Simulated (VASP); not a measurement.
# SbW (P2_13) in VASP: a series of runs

The runs below take SbW through single point, with PBE.

Everything below comes from runs of VASP 6.6.1. Logs are shortened: lines on timing, memory, paths and dates and some standing lists are left out, and cuts for length are marked.

## Step 1: The cell of the first run

Symmetry: P2_13, No. 198, cubic system. The conventional cell has a = 5.450 Å, b = 5.450 Å, c = 5.450 Å, α = 90.00°, β = 90.00°, γ = 90.00°. Sb (site symmetry 3) has 7 W at 2.73 to 3.07 Å and 6 Sb at 3.34 Å within 3.6 Å. W (site symmetry 3) has 7 Sb at 2.73 to 3.07 Å and 6 W at 3.37 Å within 3.6 Å.

## Step 2: Single point, PBE

File INCAR:

```
SYSTEM = SbW
PREC = Accurate ; ENCUT = 500
EDIFF = 1E-6 ; ISMEAR = 0
SIGMA = 0.1 ; LREAL = .False.
LASPH = .True. ; NELM = 120
ALGO = Normal ; ISIF = 2
LWAVE = .False. ; LCHARG = .False.
GGA = PE ; NBANDS = 48
GGA_COMPAT = .False.
```

File KPOINTS:

```
Automatic mesh
0
Gamma
  4 4 4
  0 0 0
```

File POSCAR:

```
SbW
1.0
    5.4504974739      0.0000000000      0.0000000000
    0.0000000000      5.4504974739      0.0000000000
    0.0000000000      0.0000000000      5.4504974739
Sb W
4 4
Direct
    0.1340000000      0.1340000000      0.1340000000
    0.3660000000      0.8660000000      0.6340000000
    0.6340000000      0.3660000000      0.8660000000
    0.8660000000      0.6340000000      0.3660000000
    0.8445000000      0.8445000000      0.8445000000
    0.6555000000      0.1555000000      0.3445000000
    0.3445000000      0.6555000000      0.1555000000
    0.1555000000      0.3445000000      0.6555000000
```

Potentials or basis: VASP PAW PBE potentials, release 64 (Sb, W_sv).

Launch:

```sh
$ cat potpaw_PBE.64/Sb/POTCAR potpaw_PBE.64/W_sv/POTCAR > POTCAR
$ mpirun -np 1 vasp_std > vasp.out
```

OUTCAR:

```text
SYSTEM = SbW
   PREC = Accurate
   ENCUT = 500
   EDIFF = 1E-6
   ISMEAR = 0
   LREAL = .False.
   LASPH = .True.
   NELM = 120
   ISIF = 2
   GGA = PE

 ion  position               nearest neighbor table
   1  0.134  0.134  0.134-   5 2.73   6 2.85   7 2.85   8 2.85   7 3.07   8 3.07   6 3.07   3 3.34
                             4 3.34   2 3.34   2 3.34   4 3.34   3 3.34
   2  0.366  0.866  0.634-   6 2.73   5 2.85   7 2.85   8 2.85   7 3.07   8 3.07   5 3.07   1 3.34
                             1 3.34   3 3.34   3 3.34   4 3.34   4 3.34
   3  0.634  0.366  0.866-   7 2.73   6 2.85   5 2.85   8 2.85   8 3.07   6 3.07   5 3.07   1 3.34
                             4 3.34   2 3.34   2 3.34   4 3.34   1 3.34
   4  0.866  0.634  0.366-   8 2.73   6 2.85   7 2.85   5 2.85   6 3.07   5 3.07   7 3.07   1 3.34
                             3 3.34   2 3.34   1 3.34   2 3.34   3 3.34
   5  0.844  0.844  0.844-   1 2.73   2 2.85   3 2.85   4 2.85   3 3.07   4 3.07   2 3.07   6 3.37
                             8 3.37   6 3.37   8 3.37   7 3.37   7 3.37
   6  0.656  0.156  0.344-   2 2.73   1 2.85   3 2.85   4 2.85   3 3.07   4 3.07   1 3.07   5 3.37
                             5 3.37   7 3.37   7 3.37   8 3.37   8 3.37
   7  0.344  0.656  0.156-   3 2.73   2 2.85   1 2.85   4 2.85   4 3.07   2 3.07   1 3.07   6 3.37
                             8 3.37   8 3.37   6 3.37   5 3.37   5 3.37
   8  0.156  0.344  0.656-   4 2.73   2 2.85   3 2.85   1 2.85   2 3.07   1 3.07   3 3.07   5 3.37
                             7 3.37   5 3.37   7 3.37   6 3.37   6 3.37

  LATTYP: Found a simple cubic cell.
 ALAT       =     5.4504974739

  Lattice vectors:

 A1 = (   5.4504974739,   0.0000000000,   0.0000000000)
 A2 = (   0.0000000000,   5.4504974739,   0.0000000000)
 A3 = (   0.0000000000,   0.0000000000,   5.4504974739)

Analysis of symmetry for initial positions (statically):
=====================================================================
 Subroutine PRICEL returns:
 Original cell was already a primitive cell.

 Routine SETGRP: Setting up the symmetry group for a
 simple cubic supercell.

 Subroutine GETGRP returns: Found 12 space group operations
 (whereof  3 operations were pure point group operations)
 out of a pool of 48 trial point group operations.

The static configuration has the point symmetry C_3 .
 The point group associated with its full space group is T   .

Analysis of symmetry for dynamics (positions and initial velocities):
=====================================================================
 Subroutine PRICEL returns:
 Original cell was already a primitive cell.

 Routine SETGRP: Setting up the symmetry group for a
 simple cubic supercell.

 Subroutine GETGRP returns: Found 12 space group operations
 (whereof  3 operations were pure point group operations)
 out of a pool of 48 trial point group operations.

The dynamic configuration has the point symmetry C_3 .
 The point group associated with its full space group is T   .

 Subroutine INISYM returns: Found 12 space group operations
 (whereof  3 operations are pure point group operations),
 and found     1 'primitive' translations

----------------------------------------------------------------------------------------

                                     Primitive cell

  volume of cell :     161.9230

  direct lattice vectors                    reciprocal lattice vectors
     5.450497474  0.000000000  0.000000000     0.183469492  0.000000000  0.000000000
     0.000000000  5.450497474  0.000000000     0.000000000  0.183469492  0.000000000
     0.000000000  0.000000000  5.450497474     0.000000000  0.000000000  0.183469492

  length of vectors
     5.450497474  5.450497474  5.450497474     0.183469492  0.183469492  0.183469492

  position of ions in fractional coordinates (direct lattice)
     0.134000000  0.134000000  0.134000000
     0.366000000  0.866000000  0.634000000
     0.634000000  0.366000000  0.866000000
     0.866000000  0.634000000  0.366000000
     0.844500000  0.844500000  0.844500000
     0.655500000  0.155500000  0.344500000
     0.344500000  0.655500000  0.155500000
     0.155500000  0.344500000  0.655500000

  ion indices of the primitive-cell ions
   primitive index   ion index
                 1           1
                 2           2
                 3           3
                 4           4
                 5           5
                 6           6
                 7           7
                 8           8

----------------------------------------------------------------------------------------

 KPOINTS: Automatic mesh

Automatic generation of k-mesh.
 Grid dimensions read from file:
 generate k-points for:    4    4    4

 Generating k-lattice:

  Cartesian coordinates                     Fractional coordinates (reciprocal lattice)
     0.045867373  0.000000000  0.000000000     0.250000000  0.000000000  0.000000000
     0.000000000  0.045867373  0.000000000     0.000000000  0.250000000  0.000000000
     0.000000000  0.000000000  0.045867373     0.000000000  0.000000000  0.250000000

  Length of vectors
     0.045867373  0.045867373  0.045867373

  Shift w.r.t. Gamma in fractional coordinates (k-lattice)
     0.000000000  0.000000000  0.000000000

 Subroutine IBZKPT returns following result:
 ===========================================

 Found     11 irreducible k-points:

 Following reciprocal coordinates:
            Coordinates               Weight
  0.000000  0.000000  0.000000      1.000000
  0.250000  0.000000  0.000000      6.000000
  0.500000  0.000000  0.000000      3.000000
  0.250000  0.250000  0.000000     12.000000
  0.500000  0.250000  0.000000      6.000000
 -0.250000  0.500000  0.000000      6.000000
  0.500000  0.500000  0.000000      3.000000
  0.250000  0.250000  0.250000      8.000000
  0.500000  0.250000  0.250000     12.000000
  0.500000  0.500000  0.250000      6.000000
  0.500000  0.500000  0.500000      1.000000
   k-points           NKPTS =     11   k-points in BZ     NKDIM =     11   number of bands    NBANDS=     48
   number of dos      NEDOS =    301   number of ions     NIONS =      8
   total plane-waves  NPLWV =  64000
   dimension x,y,z NGX =    40 NGY =   40 NGZ =   40
   dimension x,y,z NGXF=    80 NGYF=   80 NGZF=   80
   ions per type =               4   4
   NGX,Y,Z   is equivalent  to a cutoff of  12.20, 12.20, 12.20 a.u.
   NGXF,Y,Z  is equivalent  to a cutoff of  24.40, 24.40, 24.40 a.u.
 SYSTEM =  SbW
   PREC   = accura    normal or accurate (medium, high low for compatibility)
   ISTART =      0    job   : 0-new  1-cont  2-samecut
   ICHARG =      2    charge: 1-file 2-atom 10-const
   ISPIN  =      1    spin polarized calculation?
   LNONCOLLINEAR =      F non collinear calculations
   LSORBIT =      F    spin-orbit coupling
   LASPH  =      T    aspherical Exc in radial PAW
   ENCUT  =  500.0 eV  36.75 Ry    6.06 a.u.   9.94  9.94  9.94*2*pi/ulx,y,z
   NELM   =    120;   NELMIN=  2; NELMDL= -5     # of ELM steps
   EDIFF  = 0.1E-05   stopping-criterion for ELM
   LREAL  =      F    real-space projection
   EDIFFG = 0.1E-04   stopping-criterion for IOM
   NSW    =      0    number of steps for IOM
   IBRION =     -1    ionic relax: 0-MD 1-quasi-New 2-CG
   NFREE  =      0    steps in history (QN), initial steepest desc. (CG)
   ISIF   =      2    stress and relaxation
   ISYM   =      2    0-nonsym 1-usesym 2-fastsym
   POTIM  = 0.5000    time-step for ionic-motion
   TEBEG  =    0.0;   TEEND  =   0.0 temperature during run
   PSTRESS=    0.0 pullay stress
   NELECT =      76.0000    total number of electrons
   NUPDOWN=      -1.0000    fix difference up-down
   EMIN   =  10.00;   EMAX   =-10.00  energy-range for DOS
   EFERMI =   0.00;   METHOD = LEGACY
   ISMEAR =     0;   SIGMA  =   0.10  broadening in eV -4-tet -1-fermi 0-gaus
   EFERMI_NEDOS =   21; number of points for ismear=-14 and -15
   IALGO  =     38    algorithm
   IMIX   =      4    mixing-type and parameters
     AMIX     =   0.40;   BMIX     =  1.00
     AMIX_MAG =   1.60;   BMIX_MAG =  1.00
  volume/ion in A,a.u.               =      20.24       136.59
  Fermi-wavevector in a.u.,A,eV,Ry     =   1.272262  2.404227 22.023078  1.618651
  Thomas-Fermi vector in A             =   2.405150
   LORBIT       =      0    0 simple, 1 ext, 2 COOP (PROOUT), +10 PAW based schemes
   GGA     = PE    functional components
   LHFCALC =     F    Hartree Fock is set to
   AEXX    =    0.0000 exact exchange contribution
   IVDW    =     0    specifies the selected vdW correction
   LEPSILON=     F    determine dielectric tensor
   LRPA    =     F    only Hartree local field effects (RPA)
 non-spin polarized calculation
 Gauss-broadening in eV      SIGMA  =   0.10
  energy-cutoff  :      500.00
  volume of cell :      161.92
 maximum number of plane-waves:      4224
   NGX = 19   NGY = 19   NGZ = 19

 number of electron      75.9999980 magnetization

 Free energy of the ion-electron system (eV)
  ---------------------------------------------------
  ext. energy  EPLUGINS =         0.00000000
  ---------------------------------------------------
  free energy    TOTEN  =       -61.82049157 eV

  energy without entropy =      -61.77292444  energy(sigma->0) =      -61.79670800

 E-fermi :  10.5094     XC(G=0): -11.8639

 val. band max:       10.5053732807   @ k =   0.2500   0.2500   0.2500
 cond. band min:      10.5197897769   @ k =   0.5000   0.0000   0.0000
 fundamental gap:      0.0144164961
 Fermi energy:        10.5094121095

 k-point     1 :       0.0000    0.0000    0.0000
  band No.  band energies     occupation
      1     -63.8122      2.00000
      2     -63.8054      2.00000
      3     -63.8054      2.00000
      4     -63.8054      2.00000
      5     -28.0585      2.00000
      6     -28.0585      2.00000
[... 40 lines left out ...]
     47      11.9198      0.00000
     48      14.0064      0.00000
[... 508 lines left out ...]
     47      12.8001      0.00000
     48      12.8001      0.00000

------------------------ aborting loop because EDIFF is reached ----------------------------------------

  FORCE on cell =-STRESS in cart. coord.  units (eV):
  Direction    XX          YY          ZZ          XY          YZ          ZX
  --------------------------------------------------------------------------------------
  -------------------------------------------------------------------------------------
  Total       -8.0815381     -8.0815381     -8.0815381     -0.0000000      0.0000000     -0.0000000
  in kB      -79.9643075    -79.9643075    -79.9643075     -0.0000000      0.0000000     -0.0000000
  external PRESSURE =     -79.9643075 kB  Pullay stress =       0.0000000 kB

 VOLUME and BASIS-vectors are now :
 -----------------------------------------------------------------------------
  energy-cutoff  :      500.00
  volume of cell :      161.92
      direct lattice vectors                 reciprocal lattice vectors
     5.450497474  0.000000000  0.000000000     0.183469492  0.000000000  0.000000000
     0.000000000  5.450497474  0.000000000     0.000000000  0.183469492  0.000000000
     0.000000000  0.000000000  5.450497474     0.000000000  0.000000000  0.183469492

 POSITION                                       TOTAL-FORCE (eV/Angst)
 -----------------------------------------------------------------------------------
      0.73037      0.73037      0.73037         0.816524      0.816524      0.816524
      1.99488      4.72013      3.45562        -0.816524     -0.816524      0.816524
      3.45562      1.99488      4.72013         0.816524     -0.816524     -0.816524
      4.72013      3.45562      1.99488        -0.816524      0.816524     -0.816524
      4.60295      4.60295      4.60295         0.315063      0.315063      0.315063
      3.57280      0.84755      1.87770        -0.315063     -0.315063      0.315063
      1.87770      3.57280      0.84755         0.315063     -0.315063     -0.315063
      0.84755      1.87770      3.57280        -0.315063      0.315063     -0.315063
 -----------------------------------------------------------------------------------
    total drift:                               -0.000000     -0.000000     -0.000000

  FREE ENERGIE OF THE ION-ELECTRON SYSTEM (eV)
  ---------------------------------------------------
  free  energy   TOTEN  =       -61.8204915700 eV

  energy  without entropy=      -61.7729244380  energy(sigma->0) =      -61.79670800
```

It took 3.1 min on 1 thread of Intel Xeon 8481C, shared host; peak memory 0.27 GiB.

Results:

| Quantity | Value |
| --- | --- |
| Free energy | -61.8205 eV |
| Pressure | -8.0 GPa |
| Largest force | 1.414 eV/Å |
| Band gap on the k mesh | zero (bands 38 and 39 overlap by 0.79 eV) |

Forces in eV/Å, atoms in the order of the input:
```
Sb   0.817  0.817  0.817
Sb  -0.817 -0.817  0.817
Sb   0.817 -0.817 -0.817
Sb  -0.817  0.817 -0.817
W    0.315  0.315  0.315
W   -0.315 -0.315  0.315
W    0.315 -0.315 -0.315
W   -0.315  0.315 -0.315
```

Levels at points of the mesh, in eV from the Fermi level:
```tsv
k point	band 34	band 35	band 36	band 37	band 38	band 39	band 40	band 41	band 42	band 43
(0.00, 0.00, 0.00)	-2.16	-2.16	0.47	0.47	0.47	0.66	0.66	1.29	1.29	1.29
(0.50, 0.00, 0.00)	-2.06	-1.10	-1.10	0.01	0.01	0.43	0.43	0.60	0.60	1.52
(0.50, 0.50, 0.00)	-1.31	-1.06	-1.06	-0.78	-0.78	0.22	0.22	0.84	0.84	1.24
(0.50, 0.50, 0.50)	-0.41	-0.41	-0.41	-0.32	-0.32	-0.32	-0.32	0.29	0.29	0.29
```

Caveat: the cell stands under tension; spin-orbit coupling is left out, which moves the levels of the heavy elements; forces of over 1 eV/Å act on the atoms, so gaps and moduli don't describe the material at rest.

[end of part 1 of 2]
